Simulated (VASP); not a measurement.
# IrSeS in VASP: single point with PBE+D3(BJ)

Aim: the single point of IrSeS with PBE+D3(BJ).

All numbers are computed with VASP 6.6.1; they aren't measurements. Logs are shortened: lines on timing, memory, paths and dates and some standing lists are left out, and cuts for length are marked.

## Step 1: The cell of the first run

The cell holds a slab with vacuum, 3 atoms: a = 3.330 Å, b = 3.330 Å, c = 23.679 Å, α = 90.00°, β = 90.00°, γ = 120.00°.

## Step 2: Single point, PBE+D3(BJ)

Contents of INCAR:

```
SYSTEM = IrSeS
  PREC = Accurate
  ENCUT = 400
  EDIFF = 1E-6
  ISMEAR = 0
  SIGMA = 0.1
  LREAL = .False.
  LASPH = .True.
  NELM = 120
  ALGO = Normal
  ISIF = 2
  LWAVE = .False.
  LCHARG = .True.
  LDIPOL = .True.
  IDIPOL = 3
  DIPOL = 0.5 0.5 0.260
  GGA = PE
  IVDW = 12
  LELF = .True.
  LVHAR = .True.
  LVACPOTAV = .True.
  NBANDS = 18
  GGA_COMPAT = .False.
  NELMDL = -8
```

Contents of KPOINTS:

```
regular mesh
0
Gamma
  12 12 1
  0 0 0
```

Contents of POSCAR:

```
IrSeS
1.0
    3.3302912108      0.0000000000      0.0000000000
   -1.6651456054      2.8841167906      0.0000000000
    0.0000000000      0.0000000000     23.6794256309
Ir S Se
1 1 1
Direct
    0.0000000000      0.0000000000      0.2680434677
    0.3333333333      0.6666666667      0.3205192953
    0.3333333333      0.6666666667      0.1900383933
```

Potentials or basis: VASP PAW PBE potentials, release 64 (Ir, S, Se).

The run is started by

```
cat potpaw_PBE.64/Ir/POTCAR potpaw_PBE.64/S/POTCAR potpaw_PBE.64/Se/POTCAR > POTCAR
mpirun -np 1 vasp_std > vasp.out
```

OUTCAR:

```text
SYSTEM = IrSeS
   PREC = Accurate
   ENCUT = 400
   EDIFF = 1E-6
   ISMEAR = 0
   LREAL = .False.
   LASPH = .True.
   NELM = 120
   ISIF = 2
   GGA = PE
   IVDW = 12
   NELMDL = -8
 IVDW          = 12

 ion  position               nearest neighbor table
   1  0.000  0.000  0.268-   2 2.29   2 2.29   2 2.29   3 2.67   3 2.67   3 2.67
   2  0.333  0.667  0.321-   1 2.29   1 2.29   1 2.29
   3  0.333  0.667  0.190-   1 2.67   1 2.67   1 2.67

  LATTYP: Found a hexagonal cell.
 ALAT       =     3.3302912108
 C/A-ratio  =     7.1103168258

  Lattice vectors:

 A1 = (   3.3302912108,   0.0000000000,   0.0000000000)
 A2 = (  -1.6651456054,   2.8841167906,   0.0000000000)
 A3 = (   0.0000000000,   0.0000000000,  23.6794256309)

Analysis of symmetry for initial positions (statically):
=====================================================================
 Subroutine PRICEL returns:
 Original cell was already a primitive cell.

 Routine SETGRP: Setting up the symmetry group for a
 hexagonal supercell.

 Subroutine GETGRP returns: Found  6 space group operations
 (whereof  6 operations were pure point group operations)
 out of a pool of 24 trial point group operations.

The static configuration has the point symmetry C_3v.

Analysis of symmetry for dynamics (positions and initial velocities):
=====================================================================
 Subroutine PRICEL returns:
 Original cell was already a primitive cell.

 Routine SETGRP: Setting up the symmetry group for a
 hexagonal supercell.

 Subroutine GETGRP returns: Found  6 space group operations
 (whereof  6 operations were pure point group operations)
 out of a pool of 24 trial point group operations.

The dynamic configuration has the point symmetry C_3v.

 Subroutine INISYM returns: Found  6 space group operations
 (whereof  6 operations are pure point group operations),
 and found     1 'primitive' translations

----------------------------------------------------------------------------------------

                                     Primitive cell

  volume of cell :     227.4397

  direct lattice vectors                    reciprocal lattice vectors
     3.330291211  0.000000000  0.000000000     0.300274041  0.173363298  0.000000000
    -1.665145605  2.884116791  0.000000000     0.000000000  0.346726597  0.000000000
     0.000000000  0.000000000 23.679425631     0.000000000  0.000000000  0.042230754

  length of vectors
     3.330291211  3.330291211 23.679425631     0.346726597  0.346726597  0.042230754

  position of ions in fractional coordinates (direct lattice)
     0.000000000  0.000000000  0.268043468
     0.333333333  0.666666667  0.320519295
     0.333333333  0.666666667  0.190038393

  ion indices of the primitive-cell ions
   primitive index   ion index
                 1           1
                 2           2
                 3           3

----------------------------------------------------------------------------------------

 KPOINTS: regular mesh

Automatic generation of k-mesh.
 Grid dimensions read from file:
 generate k-points for:   12   12    1

 Generating k-lattice:

  Cartesian coordinates                     Fractional coordinates (reciprocal lattice)
     0.025022837  0.014446942  0.000000000     0.083333333 -0.000000000  0.000000000
     0.000000000  0.028893883  0.000000000     0.000000000  0.083333333  0.000000000
     0.000000000  0.000000000  0.042230754     0.000000000  0.000000000  1.000000000

  Length of vectors
     0.028893883  0.028893883  0.042230754

  Shift w.r.t. Gamma in fractional coordinates (k-lattice)
     0.000000000  0.000000000  0.000000000

 Subroutine IBZKPT returns following result:
 ===========================================

 Found     19 irreducible k-points:

 Following reciprocal coordinates:
            Coordinates               Weight
  0.000000  0.000000  0.000000      1.000000
  0.083333  0.000000  0.000000      6.000000
  0.166667 -0.000000  0.000000      6.000000
  0.250000  0.000000  0.000000      6.000000
  0.333333 -0.000000  0.000000      6.000000
  0.416667  0.000000  0.000000      6.000000
[... 11 lines left out ...]
  0.333333  0.250000  0.000000     12.000000
  0.333333  0.333333  0.000000      2.000000
   k-points           NKPTS =     19   k-points in BZ     NKDIM =     19   number of bands    NBANDS=     18
   number of dos      NEDOS =    301   number of ions     NIONS =      3
   total plane-waves  NPLWV =  92160
   dimension x,y,z NGX =    24 NGY =   24 NGZ =  160
   dimension x,y,z NGXF=    48 NGYF=   48 NGZF=  320
   ions per type =               1   1   1
   NGX,Y,Z   is equivalent  to a cutoff of  11.98, 11.98, 11.23 a.u.
   NGXF,Y,Z  is equivalent  to a cutoff of  23.96, 23.96, 22.47 a.u.
 SYSTEM =  IrSeS
   PREC   = accura    normal or accurate (medium, high low for compatibility)
   ISTART =      0    job   : 0-new  1-cont  2-samecut
   ICHARG =      2    charge: 1-file 2-atom 10-const
   ISPIN  =      1    spin polarized calculation?
   LNONCOLLINEAR =      F non collinear calculations
   LSORBIT =      F    spin-orbit coupling
   LASPH  =      T    aspherical Exc in radial PAW
   ENCUT  =  400.0 eV  29.40 Ry    5.42 a.u.   5.43  5.43 38.62*2*pi/ulx,y,z
   NELM   =    120;   NELMIN=  2; NELMDL= -8     # of ELM steps
   EDIFF  = 0.1E-05   stopping-criterion for ELM
   LREAL  =      F    real-space projection
   EDIFFG = 0.1E-04   stopping-criterion for IOM
   NSW    =      0    number of steps for IOM
   IBRION =     -1    ionic relax: 0-MD 1-quasi-New 2-CG
   NFREE  =      0    steps in history (QN), initial steepest desc. (CG)
   ISIF   =      2    stress and relaxation
   ISYM   =      2    0-nonsym 1-usesym 2-fastsym
   POTIM  = 0.5000    time-step for ionic-motion
   TEBEG  =    0.0;   TEEND  =   0.0 temperature during run
   PSTRESS=    0.0 pullay stress
   NELECT =      21.0000    total number of electrons
   NUPDOWN=      -1.0000    fix difference up-down
   EMIN   =  10.00;   EMAX   =-10.00  energy-range for DOS
   EFERMI =   0.00;   METHOD = LEGACY
   ISMEAR =     0;   SIGMA  =   0.10  broadening in eV -4-tet -1-fermi 0-gaus
   EFERMI_NEDOS =   21; number of points for ismear=-14 and -15
   IALGO  =     38    algorithm
   IMIX   =      4    mixing-type and parameters
     AMIX     =   0.40;   BMIX     =  1.00
     AMIX_MAG =   1.60;   BMIX_MAG =  1.00
  volume/ion in A,a.u.               =      75.81       511.61
  Fermi-wavevector in a.u.,A,eV,Ry     =   0.739933  1.398271  7.449206  0.547501
  Thomas-Fermi vector in A             =   1.834215
   LORBIT       =      0    0 simple, 1 ext, 2 COOP (PROOUT), +10 PAW based schemes
   GGA     = PE    functional components
   LHFCALC =     F    Hartree Fock is set to
   AEXX    =    0.0000 exact exchange contribution
   IVDW    =    12    specifies the selected vdW correction
   LEPSILON=     F    determine dielectric tensor
   LRPA    =     F    only Hartree local field effects (RPA)
 non-spin polarized calculation
 Gauss-broadening in eV      SIGMA  =   0.10
  energy-cutoff  :      400.00
  volume of cell :      227.44
 maximum number of plane-waves:      4201
 NGX is ok and might be reduce to    24
   NGX = 11   NGY = 11   NGZ = 77

 dipolmoment           0.000000      0.000000      0.062503 electrons x Angstroem

 number of electron      21.0000001 magnetization

 dipolmoment           0.000000      0.000000     -0.014724 electrons x Angstroem

 Free energy of the ion-electron system (eV)
  ---------------------------------------------------
  ext. energy  EPLUGINS =         0.00000000
  ---------------------------------------------------
  free energy    TOTEN  =       -16.34373033 eV

  energy without entropy =      -16.33407487  energy(sigma->0) =      -16.33890260

 E-fermi :  -2.0701     XC(G=0):  -3.2194

 val. band max:       -2.0721200886   @ k =   0.1667  -0.0000   0.0000
 cond. band min:      -1.9184385362   @ k =   0.3333   0.2500   0.0000
 fundamental gap:      0.1536815524
 Fermi energy:        -2.0700578238

 k-point     1 :       0.0000    0.0000    0.0000
  band No.  band energies     occupation
      1     -17.6479      2.00000
      2     -15.9958      2.00000
      3      -9.0609      2.00000
      4      -7.5561      2.00000
      5      -7.5561      2.00000
      6      -5.4194      2.00000
[... 10 lines left out ...]
     17       3.0465      0.00000
     18       3.6494      0.00000

 k-point     2 :       0.0833    0.0000    0.0000
  band No.  band energies     occupation
      1     -17.5627      2.00000
      2     -15.9428      2.00000
      3      -8.9602      2.00000
      4      -7.7099      2.00000
      5      -7.5130      2.00000
      6      -5.6989      2.00000
[... 10 lines left out ...]
     17       3.1985      0.00000
     18       3.7805      0.00000

 k-point     3 :       0.1667   -0.0000    0.0000
  band No.  band energies     occupation
      1     -17.3222      2.00000
      2     -15.7896      2.00000
      3      -8.7062      2.00000
      4      -8.0466      2.00000
      5      -7.4212      2.00000
      6      -6.0425      2.00000
[... 10 lines left out ...]
     17       3.6704      0.00000
     18       4.1514      0.00000

 k-point     4 :       0.2500    0.0000    0.0000
  band No.  band energies     occupation
      1     -16.9741      2.00000
      2     -15.5546      2.00000
      3      -8.7222      2.00000
      4      -8.0561      2.00000
      5      -7.3708      2.00000
      6      -6.4402      2.00000
[... 270 lines left out ...]
      4      -8.2684      2.00000
      5      -7.4491      2.00000
      6      -6.4560      2.00000
[... 10 lines left out ...]
     17       5.3412      0.00000
     18       6.2078      0.00000

 k-point    18 :       0.3333    0.2500    0.0000
  band No.  band energies     occupation
      1     -16.0855      2.00000
      2     -14.7675      2.00000
      3      -8.9865      2.00000
      4      -8.4467      2.00000
      5      -7.3267      2.00000
      6      -6.6581      2.00000
[... 10 lines left out ...]
     17       6.2395      0.00000
     18       7.0398      0.00000

 k-point    19 :       0.3333    0.3333    0.0000
  band No.  band energies     occupation
      1     -16.0359      2.00000
      2     -14.7080      2.00000
      3      -8.9392      2.00000
      4      -8.4370      2.00000
      5      -7.1686      2.00000
      6      -7.0177      2.00000
[... 10 lines left out ...]
     17       7.0107      0.00000
     18       7.0703      0.00000

------------------------ aborting loop because EDIFF is reached ----------------------------------------

 Edisp (eV)   -0.91967

 E8    (eV) :    -0.4084

  FORCE on cell =-STRESS in cart. coord.  units (eV):
  Direction    XX          YY          ZZ          XY          YZ          ZX
  --------------------------------------------------------------------------------------
  -------------------------------------------------------------------------------------
  Total       0.14913     0.14913    -0.01240    -0.00000    -0.00000     0.00000
  in kB       1.05052     1.05052    -0.08733    -0.00000    -0.00000     0.00000
  external pressure =        0.67 kB  Pullay stress =        0.00 kB

 VOLUME and BASIS-vectors are now :
 -----------------------------------------------------------------------------
  energy-cutoff  :      400.00
  volume of cell :      227.44
      direct lattice vectors                 reciprocal lattice vectors
     3.330291211  0.000000000  0.000000000     0.300274041  0.173363298  0.000000000
    -1.665145605  2.884116791  0.000000000     0.000000000  0.346726597  0.000000000
     0.000000000  0.000000000 23.679425631     0.000000000  0.000000000  0.042230754

 POSITION                                       TOTAL-FORCE (eV/Angst)
 -----------------------------------------------------------------------------------
      0.00000      0.00000      6.34712         0.000000     -0.000000     -0.106897
     -0.00000      1.92274      7.58971        -0.000000     -0.000000      0.065176
     -0.00000      1.92274      4.50000         0.000000      0.000000      0.041721
 -----------------------------------------------------------------------------------
    total drift:                                0.000000     -0.000000      0.000215

  FREE ENERGIE OF THE ION-ELECTRON SYSTEM (eV)
  ---------------------------------------------------
  free  energy   TOTEN  =       -17.2634020913 eV

  energy  without entropy=      -17.2537466352  energy(sigma->0) =      -17.25857436

 vacuum level on the upper side and lower side of the slab         2.646         2.924
```

It took 85 s on 1 thread of Intel Xeon 8481C, shared host; peak memory 0.32 GiB.

What came out:

* Free energy: -17.2634 eV
* Largest force: 0.107 eV/Å
* Band gap on the k mesh: zero (an odd number of electrons rules out a gap without spin polarisation)
* Dispersion energy per atom: -0.307 eV

Forces in eV/Å, atoms in the order of the input:
```
Ir   0.000  0.000 -0.107
S    0.000  0.000  0.065
Se   0.000  0.000  0.042
```

Caveat: spin-orbit coupling is left out, which moves the levels of the heavy elements; an odd number of electrons without spin polarisation forces a metal; a magnetic or distorted state may lie lower.

The gap in the log of VASP goes by the Fermi energy; the results here count the filled bands.